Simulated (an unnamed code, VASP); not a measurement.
MoSe2 in VASP and in the unnamed code

```
Mo Se
1.0
     3.30534    0.00000    0.00000
    -1.65267    2.86251    0.00000
     0.00000    0.00000   13.09337
Mo Se
2 4
Cartesian
  0.0000 1.9083 3.2733
  1.6527 0.9542 9.8200
  0.0000 1.9083 8.1626
  1.6527 0.9542 1.6160
  0.0000 1.9083 11.4774
  1.6527 0.9542 4.9307
```

Alike in both runs: task single point; functional r2SCAN; k mesh 12 × 12 × 2; no spin polarisation.

|  | VASP | unnamed code |
| --- | --- | --- |
| version | VASP 6.6.1 | unnamed code |
| potentials or method | VASP PAW PBE potentials, release 64 (Mo_sv, Se) | plane waves, PAW |
| plane-wave cutoff (eV) | 550 | 500 |
| occupations | gaussian, width 0.01 eV | fixed |
| valence electrons in the cell | 52 | 92 |

The unnamed code gave:

| Item | Value |
| --- | --- |
| gap on the k mesh at the Fermi level (eV) | 1.03 |
| pressure (GPa) | 1.2 |
| traceless stress, the component that is largest in VASP (GPa) | -0.09 |
| rms of the force components (eV/Å) | 0.020 |

Question: Estimate VASP's values.

Answer: gap on the k mesh at the Fermi level (eV): 1.03; pressure (GPa): 1.5; traceless stress, the component that is largest in VASP (GPa): -0.03; rms of the force components (eV/Å): 0.003.

VASP's potentials were made for PBE, not for r2SCAN. Atom by atom the forces differ by 0.017 eV/Å (rms over components). VASP's potentials hold 52 valence electrons a cell and the unnamed code's 92, so a difference there can come from the potentials and not from the codes.

How long it took:

|  | VASP | unnamed code |
| --- | --- | --- |
| wall time | not given | 12 s |
| run on | 1 core | 2 threads |
| processor | virtual AMD Turin | AMD EPYC 7R13 (Zen 3) |
| launch command | `mpirun -np 1 vasp_std > vasp.out` | `dft run input.yaml --threads 2 --pin off --max-ram 29491MiB --backend cpu --events-out ev --progress --plain --runs-dir out` |

Each run was timed once on a host shared with other jobs, which can slow it. A time includes anything else that the run computed. The unnamed code was a development build.
